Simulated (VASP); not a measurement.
A run of VASP 6.6.1:

INCAR

```
SYSTEM = TePb
PREC = Accurate
ENCUT = 520
EDIFF = 1E-7
ISMEAR = 0
SIGMA = 0.01
LREAL = .FALSE.
LASPH = .TRUE.
NELM = 100
ALGO = Normal
ISIF = 2
LWAVE = .FALSE.
LCHARG = .TRUE.
GGA = PE
LELF = .TRUE.
LVHAR = .TRUE.
NBANDS = 28
```

Contents of KPOINTS:

```
regular mesh
0
G
  6 6 4
  0 0 0
```

The input POSCAR:

```
TePb
1.0
    5.4741686871      0.0000000000      0.0000000000
   -2.7370843436      4.7407691477      0.0000000000
    0.0000000000      0.0000000000      6.5536463966
Pb Te
2 2
Direct
    0.3333333333      0.6666666667     -0.0620514360
    0.6666666667      0.3333333333      0.4379485640
    0.3333333333      0.6666666667      0.4370514360
    0.6666666667      0.3333333333      0.9370514360
```

Potentials or basis: VASP PAW PBE potentials, release 64 (Pb_d, Te).

Launch:

```bash
$ cat potpaw_PBE.64/Pb_d/POTCAR potpaw_PBE.64/Te/POTCAR > POTCAR
$ mpirun -np 1 vasp_std > vasp.out
```

Hardware: 1 thread of Intel(R) Xeon(R) Platinum 8488C (Sapphire Rapids), with other jobs on the host.

Task: How long does it take, and how much memory?

Result: Wall time 75 s on 1 thread of Intel(R) Xeon(R) Platinum 8488C (Sapphire Rapids), on a shared host, peak memory 0.33 GiB. Counts: scf iterations 17, k points 21.
